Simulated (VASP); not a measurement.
# TePt (zincblende type) (F-43m) in VASP: further runs

TePt (zincblende type) is run at these levels: PBE; tasks: electric field gradients.

Program: VASP 6.6.1. These are calculated values, not measurements. Logs are shortened: lines on timing, memory, paths and dates and some standing lists are left out, and cuts for length are marked.

## Step 1: The cell of the first run

Symmetry: F-43m, No. 216, cubic system. The conventional cell has a = 6.031 Å, b = 6.031 Å, c = 6.031 Å, α = 90.00°, β = 90.00°, γ = 90.00°. Within 3.4 Å of Pt (site symmetry -43m) lie 4 Te at 2.61 Å. Te (site symmetry -43m) has 4 Pt at 2.61 Å within 3.4 Å.

## Step 2: Electric field gradients, PBE

Contents of INCAR:

```
ALGO = Normal
EDIFF = 1E-8
ENCUT = 400
GGA = PE
GGA_COMPAT = False
ISIF = 2
ISMEAR = -1
LASPH = True
LCHARG = False
LEFG = True
LREAL = False
LWAVE = False
NBANDS = 15
NELM = 120
PREC = Accurate
SIGMA = 0.05
```

Contents of KPOINTS:

```
k-points
0
Gamma
  9 9 9
```

Contents of POSCAR:

```
TePt
1.0
    0.0000000000      3.0156283354      3.0156283354
    3.0156283354      0.0000000000      3.0156283354
    3.0156283354      3.0156283354      0.0000000000
Pt Te
1 1
Direct
    0.0000000000      0.0000000000      0.0000000000
    0.2500000000      0.2500000000      0.2500000000
```

Potentials or basis: VASP PAW PBE potentials, release 64 (Pt, Te).

Started as:

```sh
> cat potpaw_PBE.64/Pt/POTCAR potpaw_PBE.64/Te/POTCAR > POTCAR
> mpirun -np 1 vasp_std > vasp.out
```

OUTCAR:

```text
EDIFF = 1E-8
   ENCUT = 400
   GGA = PE
   ISIF = 2
   ISMEAR = -1
   LASPH = True
   LREAL = False
   NELM = 120
   PREC = Accurate

 ion  position               nearest neighbor table
   1  0.000  0.000  0.000-   2 2.61   2 2.61   2 2.61   2 2.61
   2  0.250  0.250  0.250-   1 2.61   1 2.61   1 2.61   1 2.61

  LATTYP: Found a face centered cubic cell.
 ALAT       =     6.0312566708

  Lattice vectors:

 A1 = (   0.0000000000,   3.0156283354,   3.0156283354)
 A2 = (   3.0156283354,   0.0000000000,   3.0156283354)
 A3 = (   3.0156283354,   3.0156283354,   0.0000000000)

Analysis of symmetry for initial positions (statically):
=====================================================================
 Subroutine PRICEL returns:
 Original cell was already a primitive cell.

 Routine SETGRP: Setting up the symmetry group for a
 face centered cubic supercell.

 Subroutine GETGRP returns: Found 24 space group operations
 (whereof 24 operations were pure point group operations)
 out of a pool of 48 trial point group operations.

The static configuration has the point symmetry T_d .

Analysis of symmetry for dynamics (positions and initial velocities):
=====================================================================
 Subroutine PRICEL returns:
 Original cell was already a primitive cell.

 Routine SETGRP: Setting up the symmetry group for a
 face centered cubic supercell.

 Subroutine GETGRP returns: Found 24 space group operations
 (whereof 24 operations were pure point group operations)
 out of a pool of 48 trial point group operations.

The dynamic configuration has the point symmetry T_d .

 Subroutine INISYM returns: Found 24 space group operations
 (whereof 24 operations are pure point group operations),
 and found     1 'primitive' translations

----------------------------------------------------------------------------------------

                                     Primitive cell

  volume of cell :      54.8483

  direct lattice vectors                    reciprocal lattice vectors
     0.000000000  3.015628335  3.015628335    -0.165802925  0.165802925  0.165802925
     3.015628335  0.000000000  3.015628335     0.165802925 -0.165802925  0.165802925
     3.015628335  3.015628335  0.000000000     0.165802925  0.165802925 -0.165802925

  length of vectors
     4.264742491  4.264742491  4.264742491     0.287179091  0.287179091  0.287179091

  position of ions in fractional coordinates (direct lattice)
     0.000000000  0.000000000  0.000000000
     0.250000000  0.250000000  0.250000000

  ion indices of the primitive-cell ions
   primitive index   ion index
                 1           1
                 2           2

----------------------------------------------------------------------------------------

 KPOINTS: k-points

Automatic generation of k-mesh.
 Grid dimensions read from file:
 generate k-points for:    9    9    9

 Generating k-lattice:

  Cartesian coordinates                     Fractional coordinates (reciprocal lattice)
    -0.018422547  0.018422547  0.018422547     0.111111111  0.000000000  0.000000000
     0.018422547 -0.018422547  0.018422547     0.000000000  0.111111111  0.000000000
     0.018422547  0.018422547 -0.018422547     0.000000000  0.000000000  0.111111111

  Length of vectors
     0.031908788  0.031908788  0.031908788

  Shift w.r.t. Gamma in fractional coordinates (k-lattice)
     0.000000000  0.000000000  0.000000000

 Subroutine IBZKPT returns following result:
 ===========================================

 Found     35 irreducible k-points:

 Following reciprocal coordinates:
            Coordinates               Weight
  0.000000  0.000000  0.000000      1.000000
  0.111111  0.000000  0.000000      8.000000
  0.222222  0.000000  0.000000      8.000000
  0.333333  0.000000  0.000000      8.000000
  0.444444  0.000000  0.000000      8.000000
  0.111111  0.111111  0.000000      6.000000
[... 16 lines left out ...]
 -0.333333  0.333333  0.000000     12.000000
  0.444444  0.444444  0.000000      6.000000
 [... further k-points ...]
   k-points           NKPTS =     35   k-points in BZ     NKDIM =     35   number of bands    NBANDS=     15
   number of dos      NEDOS =    301   number of ions     NIONS =      2
   total plane-waves  NPLWV =  21952
   dimension x,y,z NGX =    28 NGY =   28 NGZ =   28
   dimension x,y,z NGXF=    56 NGYF=   56 NGZF=   56
   ions per type =               1   1
   NGX,Y,Z   is equivalent  to a cutoff of  10.91, 10.91, 10.91 a.u.
   NGXF,Y,Z  is equivalent  to a cutoff of  21.83, 21.83, 21.83 a.u.
 SYSTEM =  unknown system
   PREC   = accura    normal or accurate (medium, high low for compatibility)
   ISTART =      0    job   : 0-new  1-cont  2-samecut
   ICHARG =      2    charge: 1-file 2-atom 10-const
   ISPIN  =      1    spin polarized calculation?
   LNONCOLLINEAR =      F non collinear calculations
   LSORBIT =      F    spin-orbit coupling
   LASPH  =      T    aspherical Exc in radial PAW
   ENCUT  =  400.0 eV  29.40 Ry    5.42 a.u.   6.95  6.95  6.95*2*pi/ulx,y,z
   NELM   =    120;   NELMIN=  2; NELMDL= -5     # of ELM steps
   EDIFF  = 0.1E-07   stopping-criterion for ELM
   LREAL  =      F    real-space projection
   EDIFFG = 0.1E-06   stopping-criterion for IOM
   NSW    =      0    number of steps for IOM
   IBRION =     -1    ionic relax: 0-MD 1-quasi-New 2-CG
   NFREE  =      0    steps in history (QN), initial steepest desc. (CG)
   ISIF   =      2    stress and relaxation
   ISYM   =      2    0-nonsym 1-usesym 2-fastsym
   POTIM  = 0.5000    time-step for ionic-motion
   TEBEG  =    0.0;   TEEND  =   0.0 temperature during run
   PSTRESS=    0.0 pullay stress
   NELECT =      16.0000    total number of electrons
   NUPDOWN=      -1.0000    fix difference up-down
   EMIN   =  10.00;   EMAX   =-10.00  energy-range for DOS
   EFERMI =   0.00;   METHOD = LEGACY
   ISMEAR =    -1;   SIGMA  =   0.05  broadening in eV -4-tet -1-fermi 0-gaus
   EFERMI_NEDOS =   21; number of points for ismear=-14 and -15
   IALGO  =     38    algorithm
   IMIX   =      4    mixing-type and parameters
     AMIX     =   0.40;   BMIX     =  1.00
     AMIX_MAG =   1.60;   BMIX_MAG =  1.00
  volume/ion in A,a.u.               =      27.42       185.07
  Fermi-wavevector in a.u.,A,eV,Ry     =   1.085743  2.051757 16.039061  1.178838
  Thomas-Fermi vector in A             =   2.221864
   LORBIT       =      0    0 simple, 1 ext, 2 COOP (PROOUT), +10 PAW based schemes
   GGA     = PE    functional components
   LHFCALC =     F    Hartree Fock is set to
   AEXX    =    0.0000 exact exchange contribution
   IVDW    =     0    specifies the selected vdW correction
   LEPSILON=     F    determine dielectric tensor
   LRPA    =     F    only Hartree local field effects (RPA)
 non-spin polarized calculation
  energy-cutoff  :      400.00
  volume of cell :       54.85
 maximum number of plane-waves:      1018
   NGX = 13   NGY = 13   NGZ = 13

 number of electron      16.0000001 magnetization

 Free energy of the ion-electron system (eV)
  ---------------------------------------------------
  ext. energy  EPLUGINS =         0.00000000
  ---------------------------------------------------
  free energy    TOTEN  =        -9.45972935 eV

  energy without entropy =       -9.44790771  energy(sigma->0) =       -9.45381853

 E-fermi :   6.1438     XC(G=0):  -9.7755

 val. band max:        6.1115581848   @ k =   0.4444   0.3333   0.1111
 cond. band min:       6.1878262776   @ k =  -0.4444   0.2222   0.0000
 fundamental gap:      0.0762680928
 Fermi energy:         6.1437872666

 k-point     1 :       0.0000    0.0000    0.0000
  band No.  band energies     occupation
      1      -6.6836      2.00000
      2       1.2412      2.00000
      3       1.2412      2.00000
      4       1.2412      2.00000
      5       3.3030      2.00000
      6       3.3030      2.00000
      7       7.8483      0.00000
      8       8.6611      0.00000
      9       8.6611      0.00000
     10       8.6611      0.00000
     11      11.7370      0.00000
     12      11.7370      0.00000
     13      11.7370      0.00000
     14      14.4874      0.00000
     15      17.2100      0.00000
[... 397 lines left out ...]
 k-point    24 :       0.4444    0.4444    0.0000
  band No.  band energies     occupation
      1      -5.5604      2.00000
      2       0.1305      2.00000
      3       2.1347      2.00000
      4       2.1347      2.00000
      5       3.2069      2.00000
      6       3.5327      2.00000
      7       3.8720      2.00000
      8       4.9634      2.00000
      9       4.9634      2.00000
     10      10.1379      0.00000
     11      10.4604      0.00000
     12      16.1513      0.00000
     13      16.9863      0.00000
     14      16.9863      0.00000
     15      17.0910      0.00000

 [... further k-points ...]
[... 5 lines left out ...]
  --------------------------------------------------------------------------------------
  -------------------------------------------------------------------------------------
  Total       -0.0837578     -0.0837578     -0.0837578      0.0000000      0.0000000      0.0000000
  in kB       -2.4466518     -2.4466518     -2.4466518      0.0000000      0.0000000      0.0000000
  external PRESSURE =      -2.4466518 kB  Pullay stress =       0.0000000 kB

 VOLUME and BASIS-vectors are now :
 -----------------------------------------------------------------------------
  energy-cutoff  :      400.00
  volume of cell :       54.85
      direct lattice vectors                 reciprocal lattice vectors
     0.000000000  3.015628335  3.015628335    -0.165802925  0.165802925  0.165802925
     3.015628335  0.000000000  3.015628335     0.165802925 -0.165802925  0.165802925
     3.015628335  3.015628335  0.000000000     0.165802925  0.165802925 -0.165802925

 POSITION                                       TOTAL-FORCE (eV/Angst)
 -----------------------------------------------------------------------------------
      0.00000      0.00000      0.00000         0.000000      0.000000      0.000000
      1.50781      1.50781      1.50781        -0.000000     -0.000000     -0.000000
 -----------------------------------------------------------------------------------
    total drift:                               -0.000000     -0.000000     -0.000000

  FREE ENERGIE OF THE ION-ELECTRON SYSTEM (eV)
  ---------------------------------------------------
  free  energy   TOTEN  =        -9.4597293490 eV

  energy  without entropy=       -9.4479077106  energy(sigma->0) =       -9.45381853

 Electric field gradients (V/A^2)
---------------------------------------------------------------------
 ion       V_xx      V_yy      V_zz      V_xy      V_xz      V_yz
---------------------------------------------------------------------
   1       0.000    -0.000    -0.000    -0.001    -0.001    -0.001
   2      -0.000     0.000     0.000     0.000     0.000     0.000
---------------------------------------------------------------------

 Electric field gradients after diagonalization (V/A^2)
 (convention: |V_zz| > |V_xx| > |V_yy|)
----------------------------------------------------------------------
 ion       V_xx      V_yy      V_zz     asymmetry (V_yy - V_xx)/ V_zz
----------------------------------------------------------------------
   1       0.001     0.001    -0.001       0.000
   2      -0.000    -0.000     0.001       0.000
----------------------------------------------------------------------

           NMR quadrupolar parameters

 Cq : quadrupolar parameter    Cq=e*Q*V_zz/h
 eta: asymmetry parameters     (V_yy - V_xx)/ V_zz
 Q  : nuclear electric quadrupole moment in mb (millibarn)
----------------------------------------------------------------------
 ion       Cq(MHz)       eta       Q (mb)
----------------------------------------------------------------------
   1      -0.000       0.000       1.000
   2       0.000       0.000       1.000
----------------------------------------------------------------------
```

It took 21 s on 1 thread of Intel Xeon 8481C, shared host; peak memory 0.17 GiB.

Results:

* Free energy: -9.4597 eV
* Pressure: -0.2 GPa
* Band gap on the k mesh: zero (bands 8 and 9 overlap by 3.70 eV)
* Largest electric field gradient by atom: under 0.05 V/Å² on every atom

Caveat: spin-orbit coupling is left out, which moves the levels of the heavy elements.

## Step 3: Electric field gradients, PBE (26.88 Å³/atom)

This run uses another cell than the first one, of 26.88 Å³/atom.

Contents of INCAR:

```
ALGO = Normal
EDIFF = 1E-8
ENCUT = 400
GGA = PE
GGA_COMPAT = F
ISIF = 2
ISMEAR = -1
LASPH = T
LCHARG = F
LEFG = T
LREAL = F
LWAVE = F
NBANDS = 15
NELM = 120
PREC = Accurate
SIGMA = 0.05
```

KPOINTS is that of step 2.

Contents of POSCAR:

```
TePt
1.0
    0.0000000000      2.9953886092      2.9953886092
    2.9953886092      0.0000000000      2.9953886092
    2.9953886092      2.9953886092      0.0000000000
Pt Te
1 1
Direct
    0.0000000000      0.0000000000      0.0000000000
    0.2500000000      0.2500000000      0.2500000000
```

Potentials or basis: VASP PAW PBE potentials, release 64 (Pt, Te).

Started as:

```sh
> cat potpaw_PBE.64/Pt/POTCAR potpaw_PBE.64/Te/POTCAR > POTCAR
> mpirun -np 1 vasp_std > vasp.out
```

OUTCAR:

```text
EDIFF = 1E-8
   ENCUT = 400
   GGA = PE
   ISIF = 2
   ISMEAR = -1
   LASPH = T
   LREAL = F
   NELM = 120
   PREC = Accurate

 ion  position               nearest neighbor table
   1  0.000  0.000  0.000-   2 2.59   2 2.59   2 2.59   2 2.59
   2  0.250  0.250  0.250-   1 2.59   1 2.59   1 2.59   1 2.59

  LATTYP: Found a face centered cubic cell.
 ALAT       =     5.9907772184

  Lattice vectors:

 A1 = (   0.0000000000,   2.9953886092,   2.9953886092)
 A2 = (   2.9953886092,   0.0000000000,   2.9953886092)
 A3 = (   2.9953886092,   2.9953886092,   0.0000000000)

Analysis of symmetry for initial positions (statically):
=====================================================================
 Subroutine PRICEL returns:
 Original cell was already a primitive cell.

 Routine SETGRP: Setting up the symmetry group for a
 face centered cubic supercell.

 Subroutine GETGRP returns: Found 24 space group operations
 (whereof 24 operations were pure point group operations)
 out of a pool of 48 trial point group operations.

The static configuration has the point symmetry T_d .

Analysis of symmetry for dynamics (positions and initial velocities):
=====================================================================
 Subroutine PRICEL returns:
 Original cell was already a primitive cell.

 Routine SETGRP: Setting up the symmetry group for a
 face centered cubic supercell.

 Subroutine GETGRP returns: Found 24 space group operations
 (whereof 24 operations were pure point group operations)
 out of a pool of 48 trial point group operations.

The dynamic configuration has the point symmetry T_d .
[... 163 lines left out ...]
      9       8.9994      0.00000
     10       8.9994      0.00000
     11      12.0046      0.00000
     12      12.0046      0.00000
     13      12.0046      0.00000
     14      14.7878      0.00000
[... 401 lines left out ...]
      2       0.2509      2.00000
      3       2.2984      2.00000
      4       2.2984      2.00000
      5       3.3692      2.00000
      6       3.7072      2.00000
      7       4.0656      2.00000
      8       5.1744      2.00000
      9       5.1744      2.00000
     10      10.4224      0.00000
     11      10.7590      0.00000
     12      16.5608      0.00000
     13      17.3592      0.00000
     14      17.3592      0.00000
     15      17.3855      0.00000

 [... further k-points ...]
[... 5 lines left out ...]
  --------------------------------------------------------------------------------------
  -------------------------------------------------------------------------------------
  Total        0.5154557      0.5154557      0.5154557     -0.0000000     -0.0000000      0.0000000
  in kB       15.3642883     15.3642883     15.3642883     -0.0000000     -0.0000000      0.0000000
  external PRESSURE =      15.3642883 kB  Pullay stress =       0.0000000 kB

 VOLUME and BASIS-vectors are now :
 -----------------------------------------------------------------------------
  energy-cutoff  :      400.00
  volume of cell :       53.75
      direct lattice vectors                 reciprocal lattice vectors
     0.000000000  2.995388609  2.995388609    -0.166923249  0.166923249  0.166923249
     2.995388609  0.000000000  2.995388609     0.166923249 -0.166923249  0.166923249
     2.995388609  2.995388609  0.000000000     0.166923249  0.166923249 -0.166923249

 POSITION                                       TOTAL-FORCE (eV/Angst)
 -----------------------------------------------------------------------------------
      0.00000      0.00000      0.00000        -0.000000     -0.000000     -0.000000
      1.49769      1.49769      1.49769         0.000000      0.000000      0.000000
 -----------------------------------------------------------------------------------
    total drift:                               -0.000000     -0.000000     -0.000000

  FREE ENERGIE OF THE ION-ELECTRON SYSTEM (eV)
  ---------------------------------------------------
  free  energy   TOTEN  =        -9.4551096252 eV

  energy  without entropy=       -9.4440995408  energy(sigma->0) =       -9.44960458

 Electric field gradients (V/A^2)
---------------------------------------------------------------------
 ion       V_xx      V_yy      V_zz      V_xy      V_xz      V_yz
---------------------------------------------------------------------
   1      -0.000    -0.000     0.000    -0.000    -0.000    -0.000
   2      -0.000    -0.000    -0.000     0.000     0.000     0.000
---------------------------------------------------------------------

 Electric field gradients after diagonalization (V/A^2)
 (convention: |V_zz| > |V_xx| > |V_yy|)
----------------------------------------------------------------------
 ion       V_xx      V_yy      V_zz     asymmetry (V_yy - V_xx)/ V_zz
----------------------------------------------------------------------
   1       0.000     0.000    -0.001       0.000
   2      -0.000    -0.000     0.001       0.000
----------------------------------------------------------------------

           NMR quadrupolar parameters

 Cq : quadrupolar parameter    Cq=e*Q*V_zz/h
 eta: asymmetry parameters     (V_yy - V_xx)/ V_zz
 Q  : nuclear electric quadrupole moment in mb (millibarn)
----------------------------------------------------------------------
 ion       Cq(MHz)       eta       Q (mb)
----------------------------------------------------------------------
   1      -0.000       0.000       1.000
   2       0.000       0.000       1.000
----------------------------------------------------------------------
```

It took 28 s on 1 thread of Intel Xeon 8481C, shared host; peak memory 0.16 GiB.

What came out:

* Free energy: -9.4551 eV
* Pressure: 1.5 GPa
* Band gap on the k mesh: zero (bands 8 and 9 overlap by 3.82 eV)
* Largest electric field gradient by atom: under 0.05 V/Å² on every atom

Caveat: spin-orbit coupling is left out, which moves the levels of the heavy elements.

The gap in the log of VASP goes by the Fermi energy; the results here count the filled bands.